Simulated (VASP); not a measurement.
YLuN2, 4 atoms in the cell. It takes space group P4/mmm (No. 123, tetragonal). Conventional cell: a = 3.409 Å, b = 3.409 Å, c = 4.819 Å, α = 90.00°, β = 90.00°, γ = 90.00°. Y (site symmetry 4/mmm) has 6 N at 2.41 Å within 3.2 Å. N (site symmetry 4/mmm) has 2 Y at 2.41 Å and 4 Lu at 2.41 Å within 3.2 Å. Within 3.2 Å of N (site symmetry 4/mmm) lie 2 Lu at 2.41 Å and 4 Y at 2.41 Å. Within 3.2 Å of Lu (site symmetry 4/mmm) lie 6 N at 2.41 Å. 

* Program: VASP 6.6.1
* Task: single point
* Functional: HSE06
* Potentials or basis: VASP PAW PBE potentials, release 64 (Y_sv, N, Lu)
* Cutoff: 520 eV
* k mesh: 6 × 6 × 4
* Occupations: fermi-dirac, width 0.02 eV
* Spin: no spin polarisation
* Dipole correction: no
* Grid for exact exchange (PRECFOCK): Normal
* Further INCAR settings: ALGO = Normal; EDIFF = 1e-06; NBANDS = 31
* Share of exact exchange: 0.25
* Screening parameter: 0.2079 1/Å

Potentials or basis: VASP PAW PBE potentials, release 64 (Y_sv, N, Lu).

Run with:

```bash
$ cat potpaw_PBE.64/Y_sv/POTCAR potpaw_PBE.64/N/POTCAR potpaw_PBE.64/Lu/POTCAR > POTCAR
$ cp INCAR.step1 INCAR
$ mpirun -np 4 vasp_std > vasp.out
$ cp INCAR.step2 INCAR
$ mpirun -np 4 vasp_std > vasp.out
```

Hardware: 4 MPI ranks on AMD EPYC 9R14 (Zen 4), on a shared host.

Q: How long does it take, and how much memory?

A: Wall time 85 min on 4 MPI ranks on AMD EPYC 9R14 (Zen 4), with other jobs on the host, peak memory 0.33 GiB a rank. Counts: k points 30.
